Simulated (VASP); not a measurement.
# MgGeSb2 (P1) in VASP: a series of runs

The runs below take MgGeSb2 through single point, with PBEsol.

All numbers are computed with VASP 6.6.1; they aren't measurements. Logs are shortened: lines on timing, memory, paths and dates and some standing lists are left out, and cuts for length are marked.

## (1) The cell of the first run

The typed cell holds 16 atoms: a = 8.805 Å, b = 8.805 Å, c = 6.495 Å, α = 90.00°, β = 90.00°, γ = 90.00°.

## (2) Single point, PBEsol

The input, INCAR:

```
SYSTEM = MgGeSb2
  PREC = Accurate
  ENCUT = 520
  EDIFF = 1E-6
  ISMEAR = -1
  SIGMA = 0.19
  LREAL = Auto
  LASPH = .True.
  NELM = 60
  ALGO = Normal
  ISIF = 2
  LWAVE = .False.
  LCHARG = .False.
  GGA = PS
  NBANDS = 66
```

The input, KPOINTS:

```
Automatic mesh
0
Gamma
  2 2 2
  0 0 0
```

The input, POSCAR:

```
MgGeSb2
1.0
    8.8048220533      0.0000000000      0.0000000000
    0.0000000000      8.8048220533      0.0000000000
    0.0000000000      0.0000000000      6.4951829317
Mg Sb Ge
4 8 4
Direct
    0.0092893416      0.0002767802      0.0069930286
    0.0407651623      0.4941572895      0.0402721529
    0.4986524399     -0.0152348337     -0.0232105857
    0.5240450031      0.4908740885      0.0097071939
   -0.0100103102      0.2607228160      0.2828574683
    0.2456392630     -0.0243491576      0.7385955177
    0.0098298409      0.7558758098      0.2953371784
    0.2453686158      0.5174531606      0.7555662483
    0.4875452308      0.2496394574      0.2492425567
    0.7252572467      0.0013935546      0.7340329056
    0.4992543828      0.7392404935      0.2627477960
    0.7547237139      0.5028735360      0.7114603312
    0.2699319743      0.2660339966      0.4977357888
    0.2676506107      0.7300512107      0.5336129923
    0.7559579239      0.2744658535      0.4875114424
    0.7437330318      0.7685415968      0.4732037623
```

Potentials or basis: VASP PAW PBE potentials, release 64 (Mg, Sb, Ge_d).

Started as:

```sh
> cat potpaw_PBE.64/Mg/POTCAR potpaw_PBE.64/Sb/POTCAR potpaw_PBE.64/Ge_d/POTCAR > POTCAR
> mpirun -np 1 vasp_std > vasp.out
```

OUTCAR:

```text
SYSTEM = MgGeSb2
   PREC = Accurate
   ENCUT = 520
   EDIFF = 1E-6
   ISMEAR = -1
   LREAL = Auto
   LASPH = .True.
   NELM = 60
   ISIF = 2
   GGA = PS

 ion  position               nearest neighbor table
   1  0.009  0.000  0.007-   6 2.72   7 2.85   5 2.92  10 3.07
   2  0.041  0.494  0.040-   8 2.59   5 2.63   7 2.85  12 3.30
   3  0.499  0.985  0.977-  10 2.55   6 2.71  11 2.85   9 2.93
   4  0.524  0.491  0.010-   9 2.65  11 2.74  12 2.81   8 2.97
   5  0.990  0.261  0.283-  15 2.46   2 2.63  13 2.83   1 2.92
   6  0.246  0.976  0.739-  14 2.55   3 2.71   1 2.72  13 3.01
[... 8 lines left out ...]
  15  0.756  0.274  0.488-   5 2.46  12 2.48   9 2.83  10 2.90
  16  0.744  0.769  0.473-  11 2.56   7 2.61  10 2.66  12 2.81

  LATTYP: Found a simple tetragonal cell.
 ALAT       =     8.8048220533
 C/A-ratio  =     0.7376847473

  Lattice vectors:

 A1 = (   8.8048220533,   0.0000000000,   0.0000000000)
 A2 = (   0.0000000000,   8.8048220533,   0.0000000000)
 A3 = (   0.0000000000,   0.0000000000,   6.4951829317)

Analysis of symmetry for initial positions (statically):
=====================================================================
 Subroutine PRICEL returns:
 Original cell was already a primitive cell.

 Routine SETGRP: Setting up the symmetry group for a
 simple tetragonal supercell.

 Subroutine GETGRP returns: Found  1 space group operations
 (whereof  1 operations were pure point group operations)
 out of a pool of 16 trial point group operations.

The static configuration has the point symmetry C_1 .

Analysis of symmetry for dynamics (positions and initial velocities):
=====================================================================
 Subroutine PRICEL returns:
 Original cell was already a primitive cell.

 Routine SETGRP: Setting up the symmetry group for a
 simple tetragonal supercell.

 Subroutine GETGRP returns: Found  1 space group operations
 (whereof  1 operations were pure point group operations)
 out of a pool of 16 trial point group operations.

The dynamic configuration has the point symmetry C_1 .

 Subroutine INISYM returns: Found  1 space group operations
 (whereof  1 operations are pure point group operations),
 and found     1 'primitive' translations

----------------------------------------------------------------------------------------

                                     Primitive cell

  volume of cell :     503.5384

  direct lattice vectors                    reciprocal lattice vectors
     8.804822053  0.000000000  0.000000000     0.113574129  0.000000000  0.000000000
     0.000000000  8.804822053  0.000000000     0.000000000  0.113574129  0.000000000
     0.000000000  0.000000000  6.495182932     0.000000000  0.000000000  0.153960252

  length of vectors
     8.804822053  8.804822053  6.495182932     0.113574129  0.113574129  0.153960252

  position of ions in fractional coordinates (direct lattice)
     0.009289342  0.000276780  0.006993029
     0.040765162  0.494157290  0.040272153
     0.498652440  0.984765166  0.976789414
     0.524045003  0.490874089  0.009707194
     0.989989690  0.260722816  0.282857468
     0.245639263  0.975650842  0.738595518
[... 8 lines left out ...]
     0.755957924  0.274465853  0.487511442
     0.743733032  0.768541597  0.473203762

  ion indices of the primitive-cell ions
   primitive index   ion index
                 1           1
                 2           2
                 3           3
                 4           4
                 5           5
                 6           6
[... 8 lines left out ...]
                15          15
                16          16

----------------------------------------------------------------------------------------

 KPOINTS: Automatic mesh

Automatic generation of k-mesh.
 Grid dimensions read from file:
 generate k-points for:    2    2    2

 Generating k-lattice:

  Cartesian coordinates                     Fractional coordinates (reciprocal lattice)
     0.056787065  0.000000000  0.000000000     0.500000000  0.000000000  0.000000000
     0.000000000  0.056787065  0.000000000     0.000000000  0.500000000  0.000000000
     0.000000000  0.000000000  0.076980126     0.000000000  0.000000000  0.500000000

  Length of vectors
     0.056787065  0.056787065  0.076980126

  Shift w.r.t. Gamma in fractional coordinates (k-lattice)
     0.000000000  0.000000000  0.000000000

 Subroutine IBZKPT returns following result:
 ===========================================

 Found      8 irreducible k-points:

 Following reciprocal coordinates:
            Coordinates               Weight
  0.000000  0.000000  0.000000      1.000000
  0.500000  0.000000  0.000000      1.000000
  0.000000  0.500000  0.000000      1.000000
  0.500000  0.500000  0.000000      1.000000
  0.000000  0.000000  0.500000      1.000000
  0.500000  0.000000  0.500000      1.000000
  0.000000  0.500000  0.500000      1.000000
  0.500000  0.500000  0.500000      1.000000
   k-points           NKPTS =      8   k-points in BZ     NKDIM =      8   number of bands    NBANDS=     66
   number of dos      NEDOS =    301   number of ions     NIONS =     16
   total plane-waves  NPLWV = 235200
   dimension x,y,z NGX =    70 NGY =   70 NGZ =   48
   dimension x,y,z NGXF=   140 NGYF=  140 NGZF=   96
   ions per type =               4   8   4
   NGX,Y,Z   is equivalent  to a cutoff of  13.22, 13.22, 12.29 a.u.
   NGXF,Y,Z  is equivalent  to a cutoff of  26.43, 26.43, 24.57 a.u.
 SYSTEM =  MgGeSb2
   PREC   = accura    normal or accurate (medium, high low for compatibility)
   ISTART =      0    job   : 0-new  1-cont  2-samecut
   ICHARG =      2    charge: 1-file 2-atom 10-const
   ISPIN  =      1    spin polarized calculation?
   LNONCOLLINEAR =      F non collinear calculations
   LSORBIT =      F    spin-orbit coupling
   LASPH  =      T    aspherical Exc in radial PAW
   ENCUT  =  520.0 eV  38.22 Ry    6.18 a.u.  16.37 16.37 12.08*2*pi/ulx,y,z
   NELM   =     60;   NELMIN=  2; NELMDL= -5     # of ELM steps
   EDIFF  = 0.1E-05   stopping-criterion for ELM
   LREAL  =      T    real-space projection
   EDIFFG = 0.1E-04   stopping-criterion for IOM
   NSW    =      0    number of steps for IOM
   IBRION =     -1    ionic relax: 0-MD 1-quasi-New 2-CG
   NFREE  =      0    steps in history (QN), initial steepest desc. (CG)
   ISIF   =      2    stress and relaxation
   ISYM   =      2    0-nonsym 1-usesym 2-fastsym
   POTIM  = 0.5000    time-step for ionic-motion
   TEBEG  =    0.0;   TEEND  =   0.0 temperature during run
   PSTRESS=    0.0 pullay stress
   NELECT =     104.0000    total number of electrons
   NUPDOWN=      -1.0000    fix difference up-down
   EMIN   =  10.00;   EMAX   =-10.00  energy-range for DOS
   EFERMI =   0.00;   METHOD = LEGACY
   ISMEAR =    -1;   SIGMA  =   0.19  broadening in eV -4-tet -1-fermi 0-gaus
   EFERMI_NEDOS =   21; number of points for ismear=-14 and -15
   IALGO  =     38    algorithm
   IMIX   =      4    mixing-type and parameters
     AMIX     =   0.40;   BMIX     =  1.00
     AMIX_MAG =   1.60;   BMIX_MAG =  1.00
  volume/ion in A,a.u.               =      31.47       212.38
  Fermi-wavevector in a.u.,A,eV,Ry     =   0.967702  1.828692 12.741144  0.936448
  Thomas-Fermi vector in A             =   2.097610
   LORBIT       =      0    0 simple, 1 ext, 2 COOP (PROOUT), +10 PAW based schemes
   GGA     = PS    functional components
   LHFCALC =     F    Hartree Fock is set to
   AEXX    =    0.0000 exact exchange contribution
   IVDW    =     0    specifies the selected vdW correction
   LEPSILON=     F    determine dielectric tensor
   LRPA    =     F    only Hartree local field effects (RPA)
 non-spin polarized calculation
  energy-cutoff  :      520.00
  volume of cell :      503.54
 maximum number of plane-waves:     13600
 NGX is ok and might be reduce to    70
   NGX = 33   NGY = 33   NGZ = 25

 number of electron     104.0000005 magnetization

 Free energy of the ion-electron system (eV)
  ---------------------------------------------------
  ext. energy  EPLUGINS =         0.00000000
  ---------------------------------------------------
  free energy    TOTEN  =       -60.83054833 eV

  energy without entropy =      -60.09198988  energy(sigma->0) =      -60.46126911

 E-fermi :   3.7809     XC(G=0):  -8.6230

 val. band max:        3.7725895853   @ k =   0.5000   0.0000   0.0000
 cond. band min:       3.7921764972   @ k =   0.0000   0.5000   0.0000
 fundamental gap:      0.0195869119
 Fermi energy:         3.7809411326

 k-point     1 :       0.0000    0.0000    0.0000
  band No.  band energies     occupation
      1     -21.1777      2.00000
      2     -21.1492      2.00000
      3     -21.1454      2.00000
      4     -21.1293      2.00000
      5     -21.1275      2.00000
      6     -21.0516      2.00000
[... 56 lines left out ...]
     63       6.8138      0.00000
     64       6.9637      0.00000

 k-point     2 :       0.5000    0.0000    0.0000
  band No.  band energies     occupation
      1     -21.1777      2.00000
      2     -21.1492      2.00000
      3     -21.1454      2.00000
      4     -21.1293      2.00000
      5     -21.1275      2.00000
      6     -21.0515      2.00000
[... 56 lines left out ...]
     63       6.7103      0.00000
     64       6.7871      0.00000

 k-point     3 :       0.0000    0.5000    0.0000
  band No.  band energies     occupation
      1     -21.1777      2.00000
      2     -21.1492      2.00000
      3     -21.1454      2.00000
      4     -21.1293      2.00000
      5     -21.1275      2.00000
      6     -21.0516      2.00000
[... 324 lines left out ...]
     63       6.6957      0.00000
     64       6.9767      0.00000

 k-point     8 :       0.5000    0.5000    0.5000
  band No.  band energies     occupation
      1     -21.1777      2.00000
      2     -21.1492      2.00000
      3     -21.1454      2.00000
      4     -21.1293      2.00000
      5     -21.1275      2.00000
      6     -21.0515      2.00000
[... 56 lines left out ...]
     63       7.2196      0.00000
     64       7.2394      0.00000
 [bands above 64 left out]

------------------------ aborting loop because EDIFF is reached ----------------------------------------

  FORCE on cell =-STRESS in cart. coord.  units (eV):
  Direction    XX          YY          ZZ          XY          YZ          ZX
  --------------------------------------------------------------------------------------
  -------------------------------------------------------------------------------------
  Total        5.3194428      5.0513624      6.5777752      0.9953506     -1.2061078     -7.9475503
  in kB       16.9256037     16.0726154     20.9294133      3.1670440     -3.8376393    -25.2878156
  external PRESSURE =      17.9758775 kB  Pullay stress =       0.0000000 kB

 VOLUME and BASIS-vectors are now :
 -----------------------------------------------------------------------------
  energy-cutoff  :      520.00
  volume of cell :      503.54
      direct lattice vectors                 reciprocal lattice vectors
     8.804822053  0.000000000  0.000000000     0.113574129  0.000000000  0.000000000
     0.000000000  8.804822053  0.000000000     0.000000000  0.113574129  0.000000000
     0.000000000  0.000000000  6.495182932     0.000000000  0.000000000  0.153960252

 POSITION                                       TOTAL-FORCE (eV/Angst)
 -----------------------------------------------------------------------------------
      0.08179      0.00244      0.04542        -0.695442      0.063706      0.130463
      0.35893      4.35097      0.26158        -1.196456      0.752720      0.037501
      4.39055      8.67068      6.34443        -0.919967      0.105656      1.298393
      4.61412      4.32206      0.06305        -0.138944      0.360414     -0.716108
      8.71668      2.29562      1.83721         1.696621     -1.040284     -0.674575
      2.16281      8.59043      4.79731         0.031896      1.349160     -0.230135
[... 8 lines left out ...]
      6.65607      2.41662      3.16648        -1.853266     -1.521083      0.279277
      6.54844      6.76687      3.07355         0.418409     -0.458936      0.976531
 -----------------------------------------------------------------------------------
    total drift:                               -0.007540     -0.006850     -0.013028

  FREE ENERGIE OF THE ION-ELECTRON SYSTEM (eV)
  ---------------------------------------------------
  free  energy   TOTEN  =       -60.8305483347 eV

  energy  without entropy=      -60.0919898767  energy(sigma->0) =      -60.46126911
```

Run time: 5.8 min. Hardware: 1 thread of Intel Xeon Platinum 8559C (Emerald Rapids), shared host; peak memory 0.6 GiB.

Results:

```
Free energy            : -60.8305 eV
Pressure               : 1.8 GPa
Largest force          : 2.876 eV/Å
Band gap on the k mesh : zero (bands 52 and 53 overlap by 0.26 eV)
```

Forces on the atoms (eV/Å):
```
Mg  -0.695  0.064  0.130
Mg  -1.196  0.753  0.038
Mg  -0.920  0.106  1.298
Mg  -0.139  0.360 -0.716
Sb   1.697 -1.040 -0.675
Sb   0.032  1.349 -0.230
Sb   0.420  0.020 -0.595
Sb   1.090 -2.463  0.783
Sb   1.119 -0.741 -0.248
Sb   1.821  0.610 -0.801
Sb  -0.534  0.255 -0.316
Sb   0.386  1.424  1.156
Ge  -1.470 -0.505  1.164
Ge  -0.174  1.788 -2.245
Ge  -1.853 -1.521  0.279
Ge   0.418 -0.459  0.977
```

Levels at points of the mesh, in eV from the Fermi level:
| k point | band 48 | band 49 | band 50 | band 51 | band 52 | band 53 | band 54 | band 55 | band 56 | band 57 |
| --- | --- | --- | --- | --- | --- | --- | --- | --- | --- | --- |
| (0.00, 0.00, 0.00) | -0.86 | -0.49 | -0.30 | -0.16 | 0.04 | 0.10 | 0.18 | 0.39 | 0.58 | 0.77 |
| (0.50, 0.00, 0.00) | -1.29 | -1.18 | -1.09 | -0.10 | -0.01 | 0.13 | 0.35 | 0.90 | 1.30 | 1.92 |
| (0.00, 0.50, 0.00) | -1.33 | -1.18 | -1.10 | -0.10 | 0.01 | 0.11 | 0.22 | 0.94 | 1.04 | 1.95 |
| (0.50, 0.50, 0.00) | -1.54 | -1.11 | -0.99 | -0.91 | -0.87 | 0.90 | 0.91 | 1.15 | 1.41 | 1.87 |
| (0.00, 0.00, 0.50) | -0.87 | -0.68 | -0.54 | -0.53 | -0.38 | -0.22 | -0.09 | 0.48 | 0.64 | 1.99 |
| (0.50, 0.00, 0.50) | -1.35 | -1.20 | -1.07 | -0.50 | -0.28 | 0.34 | 0.56 | 1.17 | 1.46 | 2.16 |
| (0.00, 0.50, 0.50) | -1.42 | -1.20 | -1.17 | -0.35 | -0.32 | 0.41 | 0.45 | 1.16 | 1.35 | 2.02 |
| (0.50, 0.50, 0.50) | -1.07 | -0.91 | -0.77 | -0.69 | -0.59 | 1.05 | 1.14 | 1.35 | 1.62 | 1.83 |

Caveat: the k points lie up to 0.48 Å⁻¹ apart; the atoms stand as in a frame of molecular dynamics; semilocal functionals underestimate gaps, and a narrow one can read as zero; the PAW data sets were made with another functional, which shifts forces and pressure a little; spin-orbit coupling is left out, which moves the levels of the heavy elements.

## (3) Single point, PBEsol

The input, INCAR:

```
SYSTEM = MgGeSb2
PREC = Accurate
ENCUT = 520
EDIFF = 1E-6
ISMEAR = -1
SIGMA = 0.19
LREAL = Auto
LASPH = .True.
NELM = 100
ALGO = Normal
ISIF = 2
LWAVE = .False.
LCHARG = .False.
GGA = PS
NBANDS = 66
```

The input, KPOINTS:

```
regular mesh
0
Gamma
  2 2 2
  0 0 0
```

The input, POSCAR:

```
MgGeSb2
1.0
    8.8048220533      0.0000000000      0.0000000000
    0.0000000000      8.8048220533      0.0000000000
    0.0000000000      0.0000000000      6.4951829317
Mg Sb Ge
4 8 4
Direct
    0.0053937490      0.0042531240      0.0125416021
    0.0399755949      0.5170696208      0.0579281606
    0.5039926955     -0.0207643038     -0.0220985308
    0.5260094948      0.4963134943      0.0071426780
   -0.0122045624      0.2595013262      0.2914709285
    0.2478060302     -0.0329757942      0.7478631551
    0.0165897731      0.7556886397      0.3106051086
    0.2464064562      0.5250581979      0.7717933510
    0.4831240171      0.2447957479      0.2516167777
    0.7174070029      0.0020985092      0.7332709564
    0.4925160297      0.7394440184      0.2599132338
    0.7608686421      0.5065843436      0.7077794495
    0.2722686484      0.2700279444      0.4891976151
    0.2768102507      0.7212634124      0.5371914905
    0.7551139546      0.2765298362      0.4813153121
    0.7385727912      0.7712313729      0.4702255552
```

Potentials or basis: VASP PAW PBE potentials, release 64 (Mg, Sb, Ge_d).

Started as:

```sh
> cat potpaw_PBE.64/Mg/POTCAR potpaw_PBE.64/Sb/POTCAR potpaw_PBE.64/Ge_d/POTCAR > POTCAR
> mpirun -np 1 vasp_std > vasp.out
```

Run time: 5.8 min. Hardware: 1 thread of Intel Xeon Platinum 8559C (Emerald Rapids), shared host; peak memory 0.59 GiB.

It converged, with:

```yaml
Free_energy: -59.9529 eV
Pressure: 2.3 GPa
Largest_force: 3.584 eV/Å
Band_gap_on_the_k_mesh: zero (bands 52 and 53 overlap by 0.24 eV)
```

Forces in eV/Å, atoms in the order of the input:
```
Mg  -0.568 -0.125  0.061
Mg  -1.181 -0.288 -0.040
Mg  -1.440  0.182  1.671
Mg   0.002 -0.169 -0.557
Sb   2.382 -0.560 -1.499
Sb  -0.117  1.310 -0.391
Sb   0.029  0.747 -0.273
Sb   0.885 -3.292  1.108
Sb   1.811 -0.375 -1.064
Sb   2.388  0.694 -1.277
Sb  -0.190  0.180 -0.213
Sb   0.233  1.263  1.141
Ge  -2.084 -0.363  2.104
Ge  -0.288  2.555 -2.448
Ge  -2.489 -1.269  0.829
Ge   0.627 -0.491  0.848
```

Stress tensor (GPa, compression positive):
```
 2.88  0.18 -3.10
 0.18  1.31 -0.15
-3.10 -0.15  2.75
```

Levels at points of the mesh, in eV from the Fermi level:
```csv
k point,band 48,band 49,band 50,band 51,band 52,band 53,band 54,band 55,band 56,band 57
"(0.00, 0.00, 0.00)",-0.91,-0.47,-0.31,-0.14,0.02,0.11,0.17,0.24,0.55,0.87
"(0.50, 0.00, 0.00)",-1.22,-1.18,-1.03,-0.03,0.02,0.18,0.40,0.91,1.44,1.78
"(0.00, 0.50, 0.00)",-1.24,-1.09,-1.03,-0.15,-0.11,0.08,0.19,0.87,1.02,1.88
"(0.50, 0.50, 0.00)",-1.39,-1.12,-0.98,-0.81,-0.77,0.78,0.88,1.12,1.49,1.78
"(0.00, 0.00, 0.50)",-0.81,-0.70,-0.55,-0.47,-0.30,-0.22,-0.05,0.38,0.74,1.79
"(0.50, 0.00, 0.50)",-1.24,-1.08,-0.99,-0.51,-0.25,0.37,0.59,1.17,1.46,2.01
"(0.00, 0.50, 0.50)",-1.39,-1.14,-1.03,-0.34,-0.29,0.32,0.42,1.19,1.28,1.79
"(0.50, 0.50, 0.50)",-1.00,-0.92,-0.78,-0.56,-0.49,0.98,1.05,1.36,1.66,1.72
```

Caveat: the k points lie up to 0.48 Å⁻¹ apart; the atoms stand as in a frame of molecular dynamics; semilocal functionals underestimate gaps, and a narrow one can read as zero; the PAW data sets were made with another functional, which shifts forces and pressure a little; spin-orbit coupling is left out, which moves the levels of the heavy elements.

The gap in the log of VASP goes by the Fermi energy; the results here count the filled bands.